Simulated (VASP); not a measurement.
# ZnSe (F-43m) in VASP: notebook

The runs below take ZnSe through single point, with r2SCAN50, r2SCANh.

Everything below comes from runs of VASP 6.6.1. Logs are shortened: lines on timing, memory, paths and dates and some standing lists are left out, and cuts for length are marked.

## 1. The cell of the first run

Symmetry: F-43m, No. 216, cubic system. The conventional cell has a = 5.779 Å, b = 5.779 Å, c = 5.779 Å, α = 90.00°, β = 90.00°, γ = 90.00°. Se (site symmetry -43m) has 4 Zn at 2.50 Å within 3.3 Å. Within 3.3 Å of Zn (site symmetry -43m) lie 4 Se at 2.50 Å.

## 2. Single point, r2SCAN50

POSCAR

```
ZnSe
1.0
    0.0000000000      2.8893788162      2.8893788162
    2.8893788162      0.0000000000      2.8893788162
    2.8893788162      2.8893788162      0.0000000000
Se Zn
1 1
Direct
    0.7500000000      0.7500000000      0.7500000000
    0.0000000000      0.0000000000      0.0000000000
```

INCAR.step1

```
ALGO = Normal
EDIFF = 1E-5
ENCUT = 520
GGA = PE
ISIF = 2
ISMEAR = -1
LASPH = True
LCHARG = False
LREAL = False
LWAVE = True
NBANDS = 16
NELM = 100
PREC = Accurate
SIGMA = 0.05
```

INCAR.step2

```
AEXX = 0.5
ALGO = Normal
EDIFF = 1E-7
ENCUT = 520
ISIF = 2
ISMEAR = -1
ISTART = 1
LASPH = True
LCHARG = False
LHFCALC = True
LMIXTAU = True
LREAL = False
LWAVE = False
METAGGA = R2SCAN
NBANDS = 16
NELM = 100
PREC = Accurate
PRECFOCK = Normal
SIGMA = 0.05
```

KPOINTS

```
k-points
0
Gamma
  4 4 4
```

Potentials or basis: VASP PAW PBE potentials, release 64 (Se, Zn).

Launch:

```console
$ cat potpaw_PBE.64/Se/POTCAR potpaw_PBE.64/Zn/POTCAR > POTCAR
$ cp INCAR.step1 INCAR
$ mpirun -np 1 vasp_std > vasp.out
$ cp INCAR.step2 INCAR
$ mpirun -np 1 vasp_std > vasp.out
```

OUTCAR:

```text
AEXX = 0.5
   EDIFF = 1E-7
   ENCUT = 520
   ISIF = 2
   ISMEAR = -1
   ISTART = 1
   LASPH = True
   LHFCALC = True
   LREAL = False
   METAGGA = R2SCAN
   NELM = 100
   PREC = Accurate
   PRECFOCK = Normal

 ion  position               nearest neighbor table
   1  0.750  0.750  0.750-   2 2.50   2 2.50   2 2.50   2 2.50
   2  0.000  0.000  0.000-   1 2.50   1 2.50   1 2.50   1 2.50

  LATTYP: Found a face centered cubic cell.
 ALAT       =     5.7787576324

  Lattice vectors:

 A1 = (   0.0000000000,   2.8893788162,   2.8893788162)
 A2 = (   2.8893788162,   0.0000000000,   2.8893788162)
 A3 = (   2.8893788162,   2.8893788162,   0.0000000000)

Analysis of symmetry for initial positions (statically):
=====================================================================
 Subroutine PRICEL returns:
 Original cell was already a primitive cell.

 Routine SETGRP: Setting up the symmetry group for a
 face centered cubic supercell.

 Subroutine GETGRP returns: Found 24 space group operations
 (whereof 24 operations were pure point group operations)
 out of a pool of 48 trial point group operations.

The static configuration has the point symmetry T_d .

Analysis of symmetry for dynamics (positions and initial velocities):
=====================================================================
 Subroutine PRICEL returns:
 Original cell was already a primitive cell.

 Routine SETGRP: Setting up the symmetry group for a
 face centered cubic supercell.

 Subroutine GETGRP returns: Found 24 space group operations
 (whereof 24 operations were pure point group operations)
 out of a pool of 48 trial point group operations.

The dynamic configuration has the point symmetry T_d .

 Subroutine INISYM returns: Found 24 space group operations
 (whereof 24 operations are pure point group operations),
 and found     1 'primitive' translations

----------------------------------------------------------------------------------------

                                     Primitive cell

  volume of cell :      48.2440

  direct lattice vectors                    reciprocal lattice vectors
     0.000000000  2.889378816  2.889378816    -0.173047576  0.173047576  0.173047576
     2.889378816  0.000000000  2.889378816     0.173047576 -0.173047576  0.173047576
     2.889378816  2.889378816  0.000000000     0.173047576  0.173047576 -0.173047576

  length of vectors
     4.086198709  4.086198709  4.086198709     0.299727194  0.299727194  0.299727194

  position of ions in fractional coordinates (direct lattice)
     0.750000000  0.750000000  0.750000000
     0.000000000  0.000000000  0.000000000

  ion indices of the primitive-cell ions
   primitive index   ion index
                 1           1
                 2           2

----------------------------------------------------------------------------------------

 KPOINTS: k-points

Automatic generation of k-mesh.
 Grid dimensions read from file:
 generate k-points for:    4    4    4

 Generating k-lattice:

  Cartesian coordinates                     Fractional coordinates (reciprocal lattice)
    -0.043261894  0.043261894  0.043261894     0.250000000  0.000000000  0.000000000
     0.043261894 -0.043261894  0.043261894     0.000000000  0.250000000  0.000000000
     0.043261894  0.043261894 -0.043261894     0.000000000  0.000000000  0.250000000

  Length of vectors
     0.074931798  0.074931798  0.074931798

  Shift w.r.t. Gamma in fractional coordinates (k-lattice)
     0.000000000  0.000000000  0.000000000

 Subroutine IBZKPT returns following result:
 ===========================================

 Found      8 irreducible k-points:

 Following reciprocal coordinates:
            Coordinates               Weight
  0.000000  0.000000  0.000000      1.000000
  0.250000  0.000000  0.000000      8.000000
  0.500000  0.000000  0.000000      4.000000
  0.250000  0.250000  0.000000      6.000000
  0.500000  0.250000  0.000000     24.000000
 -0.250000  0.250000  0.000000     12.000000
  0.500000  0.500000  0.000000      3.000000
 -0.250000  0.500000  0.250000      6.000000
   k-points           NKPTS =      8   k-points in BZ     NKDIM =     64   number of bands    NBANDS=     16
   number of dos      NEDOS =    301   number of ions     NIONS =      2
   total plane-waves  NPLWV =  27000
   dimension x,y,z NGX =    30 NGY =   30 NGZ =   30
   dimension x,y,z NGXF=    60 NGYF=   60 NGZF=   60
   ions per type =               1   1
   NGX,Y,Z   is equivalent  to a cutoff of  12.21, 12.21, 12.21 a.u.
   NGXF,Y,Z  is equivalent  to a cutoff of  24.41, 24.41, 24.41 a.u.
 SYSTEM =  unknown system
   PREC   = accura    normal or accurate (medium, high low for compatibility)
   ISTART =      1    job   : 0-new  1-cont  2-samecut
   ICHARG =      0    charge: 1-file 2-atom 10-const
   ISPIN  =      1    spin polarized calculation?
   LNONCOLLINEAR =      F non collinear calculations
   LSORBIT =      F    spin-orbit coupling
   LASPH  =      T    aspherical Exc in radial PAW
   ENCUT  =  520.0 eV  38.22 Ry    6.18 a.u.   7.60  7.60  7.60*2*pi/ulx,y,z
   NELM   =    100;   NELMIN=  2; NELMDL=  0     # of ELM steps
   EDIFF  = 0.1E-06   stopping-criterion for ELM
   LREAL  =      F    real-space projection
   EDIFFG = 0.1E-05   stopping-criterion for IOM
   NSW    =      0    number of steps for IOM
   IBRION =     -1    ionic relax: 0-MD 1-quasi-New 2-CG
   NFREE  =      0    steps in history (QN), initial steepest desc. (CG)
   ISIF   =      2    stress and relaxation
   ISYM   =      3    0-nonsym 1-usesym 2-fastsym
   POTIM  = 0.5000    time-step for ionic-motion
   TEBEG  =    0.0;   TEEND  =   0.0 temperature during run
   PSTRESS=    0.0 pullay stress
   NELECT =      18.0000    total number of electrons
   NUPDOWN=      -1.0000    fix difference up-down
   EMIN   =  10.00;   EMAX   =-10.00  energy-range for DOS
   EFERMI =   0.00;   METHOD = LEGACY
   ISMEAR =    -1;   SIGMA  =   0.05  broadening in eV -4-tet -1-fermi 0-gaus
   EFERMI_NEDOS =   21; number of points for ismear=-14 and -15
   IALGO  =     38    algorithm
   IMIX   =      1    mixing-type and parameters
     AMIX     =   0.40;   BMIX     =  1.00
     AMIX_MAG =   1.60;   BMIX_MAG =  1.00
  volume/ion in A,a.u.               =      24.12       162.78
  Fermi-wavevector in a.u.,A,eV,Ry     =   1.178559  2.227153 18.898498  1.389000
  Thomas-Fermi vector in A             =   2.314885
   LORBIT       =      0    0 simple, 1 ext, 2 COOP (PROOUT), +10 PAW based schemes
   METAGGA = R2SCAN    functional components
   LHFCALC =     T    Hartree Fock is set to
   PRECFOCK=normal    Normal, Fast or Accurate (Low or Medium for compatibility)
   ENCUT4O =  -1.0   cutoff for four orbital integrals eV
   NKREDX  =     1    reduce k-point grid by
   NKREDY  =     1    reduce k-point grid by
   NKREDZ  =     1    reduce k-point grid by
   AEXX    =    0.5000 exact exchange contribution
   HFSCREEN=    0.0000 screening length (either q_TF or 0.3 A-1)
   HFSCREENC=   0.0000 screening length for correlation (either q_TF or 0.3 A-1)
   ENCUTFOCK=  -1.0 apply spherical cutoff to Coloumb kernel
   IVDW    =     0    specifies the selected vdW correction
   LEPSILON=     F    determine dielectric tensor
   LRPA    =     F    only Hartree local field effects (RPA)
 non-spin polarized calculation
  energy-cutoff  :      520.00
  volume of cell :       48.24
 maximum number of plane-waves:      1316
  NGX = 24; NGY = 24; NGZ = 24

 number of electron      18.0000005 magnetization

 Free energy of the ion-electron system (eV)
  ---------------------------------------------------
  ext. energy  EPLUGINS =         0.00000000
  ---------------------------------------------------
  free energy    TOTEN  =       -20.08131130 eV

  energy without entropy =      -20.08131130  energy(sigma->0) =      -20.08131130

 E-fermi :   0.1322     XC(G=0):  -5.4225

 val. band max:       -1.0240920922   @ k =   0.0000   0.0000   0.0000
 cond. band min:       3.8080160163   @ k =   0.0000   0.0000   0.0000
 fundamental gap:      4.8321081084
 Fermi energy:         0.1322442595

 k-point     1 :       0.0000    0.0000    0.0000
  band No.  band energies     occupation
      1     -16.3253      2.00000
      2     -11.0096      2.00000
      3     -11.0096      2.00000
      4     -11.0096      2.00000
      5     -10.7444      2.00000
      6     -10.7444      2.00000
[... 8 lines left out ...]
     15      14.4711      0.00000
     16      14.4711      0.00000

 k-point     2 :       0.2500    0.0000    0.0000
  band No.  band energies     occupation
      1     -15.9441      2.00000
      2     -10.9739      2.00000
      3     -10.9739      2.00000
      4     -10.8755      2.00000
      5     -10.7453      2.00000
      6     -10.7453      2.00000
[... 8 lines left out ...]
     15      13.3406      0.00000
     16      13.5059      0.00000

 k-point     3 :       0.5000    0.0000    0.0000
  band No.  band energies     occupation
      1     -15.5127      2.00000
      2     -10.9460      2.00000
      3     -10.9459      2.00000
      4     -10.7372      2.00000
      5     -10.7372      2.00000
      6     -10.5523      2.00000
[... 8 lines left out ...]
     15      16.3424      0.00000
     16      16.3424      0.00000

 k-point     4 :       0.2500    0.2500    0.0000
  band No.  band energies     occupation
      1     -15.8175      2.00000
      2     -10.9337      2.00000
      3     -10.9337      2.00000
      4     -10.9028      2.00000
      5     -10.7514      2.00000
      6     -10.7293      2.00000
[... 8 lines left out ...]
     15      15.4290      0.00000
     16      16.9480      0.00000

 k-point     5 :       0.5000    0.2500    0.0000
  band No.  band energies     occupation
      1     -15.3876      2.00000
      2     -10.9162      2.00000
      3     -10.8949      2.00000
      4     -10.7926      2.00000
      5     -10.7294      2.00000
      6     -10.5233      2.00000
[... 8 lines left out ...]
     15      16.5094      0.00000
     16      17.1751      0.00000

 k-point     6 :      -0.2500    0.2500    0.0000
  band No.  band energies     occupation
      1     -15.5302      2.00000
      2     -10.9296      2.00000
      3     -10.9295      2.00000
      4     -10.7608      2.00000
      5     -10.7534      2.00000
      6     -10.6169      2.00000
[... 8 lines left out ...]
     15      15.1992      0.00000
     16      17.1961      0.00000

 k-point     7 :       0.5000    0.5000    0.0000
  band No.  band energies     occupation
      1     -15.2473      2.00000
      2     -10.8617      2.00000
      3     -10.8474      2.00000
      4     -10.8473      2.00000
      5     -10.7140      2.00000
      6     -10.4829      2.00000
[... 8 lines left out ...]
     15      17.2079      0.00000
     16      17.5842      0.00000

 k-point     8 :      -0.2500    0.5000    0.2500
  band No.  band energies     occupation
      1     -15.2451      2.00000
      2     -10.8872      2.00000
      3     -10.8839      2.00000
      4     -10.7796      2.00000
      5     -10.7455      2.00000
      6     -10.4015      2.00000
[... 8 lines left out ...]
     15      17.1053      0.00000
     16      17.1288      0.00000

------------------------ aborting loop because EDIFF is reached ----------------------------------------

  FORCE on cell =-STRESS in cart. coord.  units (eV):
  Direction    XX          YY          ZZ          XY          YZ          ZX
  --------------------------------------------------------------------------------------
  -------------------------------------------------------------------------------------
  Total       -1.2207679     -1.2207679     -1.2207679      0.0000000      0.0000000     -0.0000000
  in kB      -40.5415401    -40.5415401    -40.5415401      0.0000000      0.0000000     -0.0000000
  external PRESSURE =     -40.5415401 kB  Pullay stress =       0.0000000 kB

 VOLUME and BASIS-vectors are now :
 -----------------------------------------------------------------------------
  energy-cutoff  :      520.00
  volume of cell :       48.24
      direct lattice vectors                 reciprocal lattice vectors
     0.000000000  2.889378816  2.889378816    -0.173047576  0.173047576  0.173047576
     2.889378816  0.000000000  2.889378816     0.173047576 -0.173047576  0.173047576
     2.889378816  2.889378816  0.000000000     0.173047576  0.173047576 -0.173047576

 POSITION                                       TOTAL-FORCE (eV/Angst)
 -----------------------------------------------------------------------------------
      4.33407      4.33407      4.33407         0.000000      0.000000      0.000000
      0.00000      0.00000      0.00000        -0.000000     -0.000000     -0.000000
 -----------------------------------------------------------------------------------
    total drift:                               -0.000063     -0.000021     -0.000032

  FREE ENERGIE OF THE ION-ELECTRON SYSTEM (eV)
  ---------------------------------------------------
  free  energy   TOTEN  =       -20.0813112957 eV

  energy  without entropy=      -20.0813112957  energy(sigma->0) =      -20.08131130
```

Wall time 10 min (1 thread of Intel Xeon Platinum 8259CL at 2.50GHz (Skylake/Cascade Lake), shared host); peak memory 0.18 GiB.

Results:

- Free energy: -20.0813 eV
- Pressure: -4.1 GPa
- Band gap on the k mesh: 4.83 eV

Caveat: the k points lie up to 0.47 Å⁻¹ apart; the PAW data sets were made with another functional, which shifts forces and pressure a little.

## 3. Single point, r2SCANh

This run uses another cell than the first one, of 21.39 Å³/atom.

POSCAR

```
ZnSe
1.0
    0.0000000000      2.7759511149      2.7759511149
    2.7759511149      0.0000000000      2.7759511149
    2.7759511149      2.7759511149      0.0000000000
Se Zn
1 1
Direct
    0.7500000000      0.7500000000      0.7500000000
    0.0000000000      0.0000000000      0.0000000000
```

INCAR.step1

```
PREC = Accurate
ENCUT = 520
EDIFF = 1E-5
ISMEAR = -1
SIGMA = 0.05
LREAL = F
LASPH = T
NELM = 60
ALGO = Normal
ISIF = 2
LWAVE = T
LCHARG = F
NBANDS = 16
GGA = PE
```

INCAR.step2

```
PREC = Accurate
ENCUT = 520
EDIFF = 1E-6
ISMEAR = -1
SIGMA = 0.05
LREAL = F
LASPH = T
NELM = 60
ALGO = Normal
ISIF = 2
LWAVE = F
LCHARG = F
METAGGA = R2SCAN
LHFCALC = T
AEXX = 0.1
LMIXTAU = T
PRECFOCK = Normal
NBANDS = 16
ISTART = 1
```

KPOINTS

```
regular mesh
0
Gamma
  4 4 4
```

Potentials or basis: VASP PAW PBE potentials, release 64 (Se, Zn).

Launch:

```console
$ cat potpaw_PBE.64/Se/POTCAR potpaw_PBE.64/Zn/POTCAR > POTCAR
$ cp INCAR.step1 INCAR
$ mpirun -np 1 vasp_std > vasp.out
$ cp INCAR.step2 INCAR
$ mpirun -np 1 vasp_std > vasp.out
```

Wall time 5.9 min (1 thread of Intel Xeon Platinum 8488C (Sapphire Rapids), shared host); peak memory 0.18 GiB.

It converged, with:

* Free energy: -23.8281 eV
* Pressure: 4.9 GPa
* Band gap on the k mesh: 2.80 eV

Levels at points of the mesh, in eV from the valence-band top:
| k point | band 7 | band 8 | band 9 | band 10 | band 11 | band 12 |
| --- | --- | --- | --- | --- | --- | --- |
| (0.00, 0.00, 0.00) | 0.00 | 0.00 | 0.00 | 2.80 | 6.97 | 6.97 |
| (0.50, 0.00, 0.00) | -5.87 | -1.00 | -1.00 | 3.83 | 7.52 | 7.52 |
| (0.50, 0.50, 0.00) | -5.28 | -2.53 | -2.53 | 3.76 | 4.50 | 12.80 |

Caveat: the k points lie up to 0.49 Å⁻¹ apart; the PAW data sets were made with another functional, which shifts forces and pressure a little.

(Part 1 of 2 ends here.)
